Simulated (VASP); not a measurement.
Input of a VASP 6.6.1 run:

File INCAR:

```
PREC = Accurate
ENCUT = 600
EDIFF = 1E-7
ISMEAR = 0
SIGMA = 0.1
LREAL = F
LASPH = T
NELM = 120
ALGO = Normal
ISIF = 3
LWAVE = F
LCHARG = F
GGA = PE
IBRION = 2
NSW = 80
EDIFFG = -0.01
PSTRESS = 1300.0
GGA_COMPAT = F
NELMIN = 4
```

The input KPOINTS:

```
Automatic mesh
0
Gamma
  14 14 14
```

File POSCAR:

```
SiC
1.0
   -1.7976984284      1.3546509339      1.3371804996
    1.7976984284     -1.3546509339      1.3371804996
    1.7976984284      1.3546509339     -1.3371804996
Si C
1 1
Selective dynamics
Direct
    0.0000000000      0.0000000000      0.0000000000  F F F
    0.9250000000      0.4250000000      0.5000000000  F F F
```

Potentials or basis: VASP PAW PBE potentials, release 64 (Si, C).

The run is started by

```console
$ cat potpaw_PBE.64/Si/POTCAR potpaw_PBE.64/C/POTCAR > POTCAR
$ mpirun -np 1 vasp_std > vasp.out
```

Problem. What does it give for the relaxed cell?

Solution. a = 2.614 Å, b = 2.614 Å, c = 2.614 Å, α = 91.79°, β = 118.70°, γ = 119.24°.

Problem. Predict the space group after relaxing (to 0.1 Å).

Solution. Imm2 (No. 44).

Stress tensor (GPa, compression positive):
```
130.11   0.00   0.00
  0.00 129.95   0.00
  0.00   0.00 129.91
```

Caveat: the cell is relaxed towards a set pressure, so the run minimises the enthalpy, not the energy.

Time and hardware: the PBE cell relaxation behind this (2 atoms in its input) took 2.6 min (wall time) on one MPI rank of Intel Xeon 8259CL. The host was shared with other jobs.
